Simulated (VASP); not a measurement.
Set up this calculation in VASP 6.6.1, as the native input.

- Task: single point
- Functional: PBE
- Potentials or basis: VASP PAW PBE potentials, release 64 (C, O)
- Cutoff: 520 eV
- k mesh: 42 × 42 × 42
- Occupations: fermi-dirac, width 0.0612256 eV
- Spin: no spin polarisation
- Dipole correction: no
- Further INCAR settings: ALGO = Normal; EDIFF = 1e-06; NBANDS = 15

The structure of CO2 (fluorite type) lies in POSCAR:

```
CO2
1.0
    0.0000000000      2.2787208265      2.2787208265
    2.2787208265      0.0000000000      2.2787208265
    2.2787208265      2.2787208265      0.0000000000
C O
1 2
Direct
    0.0000000000      0.0000000000      0.0000000000
    0.2500000000      0.2500000000      0.2500000000
    0.7500000000      0.7500000000      0.7500000000
```

One way to write it, as run:

INCAR

```
PREC = Accurate ; ENCUT = 520
EDIFF = 1E-6 ; ISMEAR = -1
SIGMA = 0.06122561905347299 ; LREAL = False
LASPH = True ; NELM = 80
ALGO = Normal ; ISIF = 2
LWAVE = False ; LCHARG = False
GGA = PE ; NBANDS = 15
```

KPOINTS

```
Automatic mesh
0
Gamma
  42 42 42
```

Potentials or basis: VASP PAW PBE potentials, release 64 (C, O).

Run with:

```console
$ cat potpaw_PBE.64/C/POTCAR potpaw_PBE.64/O/POTCAR > POTCAR
$ mpirun -np 1 vasp_std > vasp.out
```

Results of the run:

| Property | Result |
| --- | --- |
| Pressure | -6.1 GPa |
| Band gap on the k mesh | zero (bands 8 and 9 overlap by 2.78 eV) |

Caveat: the cell stands under tension.

Wall time 5.9 min on 1 thread of Intel Xeon 8259CL, on a shared host, peak memory 0.62 GiB.
